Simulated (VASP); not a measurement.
# Pt: single point with PBE+D3(BJ)

Crystal: Pt.

```
Pt
1.0
    -0.01961    1.96090    1.96090
     1.96090   -0.01961    1.96090
     1.94129    1.94129    0.00000
Pt
1
Direct
  0.00000 0.00000 0.00000
```

```
Program             : VASP 6.6.1
Task                : single point
Functional          : PBE
Dispersion          : D3(BJ)
Potentials or basis : VASP PAW PBE potentials, release 64 (Pt)
Cutoff              : 500 eV
k mesh              : 15 × 15 × 15
Occupations         : gaussian, width 0.1 eV
Spin                : no spin polarisation
```

| Quantity | Value |
| --- | --- |
| Pressure | 1.1 GPa |
| Band gap on the k mesh | zero (bands 5 and 6 overlap by 2.22 eV) |
| Dispersion energy per atom | -0.779 eV |

Stress tensor (GPa, compression positive):
```
1.18 1.57 0.00
1.57 1.18 0.00
0.00 0.00 0.81
```

Levels at points of the mesh, in eV from the Fermi level:
```csv
k point,band 2,band 3,band 4,band 5,band 6,band 7,band 8,band 9
"(0.00, 0.00, 0.00)",-3.92,-3.82,-3.68,-1.64,-1.64,14.62,19.27,19.60
```

Wall time 54 s on 1 thread of Intel(R) Xeon(R) Processor (Emerald Rapids), on a shared host, peak memory 0.2 GiB.

Caveat: spin-orbit coupling is left out, which moves the levels of the heavy elements.
